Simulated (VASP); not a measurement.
Input of a VASP 6.6.1 run:

File INCAR:

```
SYSTEM = As
PREC = Accurate ; ENCUT = 500
EDIFF = 1E-6 ; ISMEAR = 0
SIGMA = 0.1 ; LREAL = .FALSE.
LASPH = .TRUE. ; NELM = 120
ALGO = Normal ; ISIF = 2
LWAVE = .FALSE. ; LCHARG = .FALSE.
GGA = PE ; NBANDS = 30
GGA_COMPAT = .FALSE.
```

The input KPOINTS:

```
regular mesh
0
G
  4 2 2
  0 0 0
```

File POSCAR:

```
As
1.0
    1.8286228681     -3.1689347563      0.0236027182
   -5.3824546883     -3.1086653301     -0.0198394030
   -0.0607497789      0.0397608516    -10.3749844584
As
8
Direct
    0.5031398383      0.8318405824      0.5667064591
    0.5016242140      0.8323799802      0.0669041081
    0.0032781393      0.3319040477      0.5667952637
    0.0014007128      0.3322876216      0.0669058768
   -0.0030385688      0.6681228505      0.9332865064
   -0.0015049393      0.6676056336      0.4330282028
    0.4965910273      0.1681440998      0.9332664778
    0.4985095763      0.1677151843      0.4331071054
```

Potentials or basis: VASP PAW PBE potentials, release 64 (As).

Command:

```sh
$ cat potpaw_PBE.64/As/POTCAR > POTCAR
$ mpirun -np 1 vasp_std > vasp.out
```

Problem. What does it give for the band gap on the k mesh?

Solution. 0.65 eV.

Problem. Predict the largest force.

Solution. 0.094 eV/Å.

Problem. Predict the pressure.

Solution. 0.3 GPa.

Forces on the atoms (eV/Å):
```
As   0.005 -0.002 -0.086
As   0.006  0.000 -0.093
As   0.003  0.001 -0.086
As   0.002  0.000 -0.093
As  -0.005  0.002  0.092
As  -0.006  0.001  0.085
As  -0.002 -0.002  0.094
As  -0.004  0.000  0.087
```

Caveat: the k points lie up to 0.51 Å⁻¹ apart. A k mesh can miss the band edges.

Time and hardware: the PBE single point behind this (8 atoms in its input) took 71 s of wall time on one MPI rank of Intel Xeon (Emerald Rapids). The host was shared, so the time is rough.
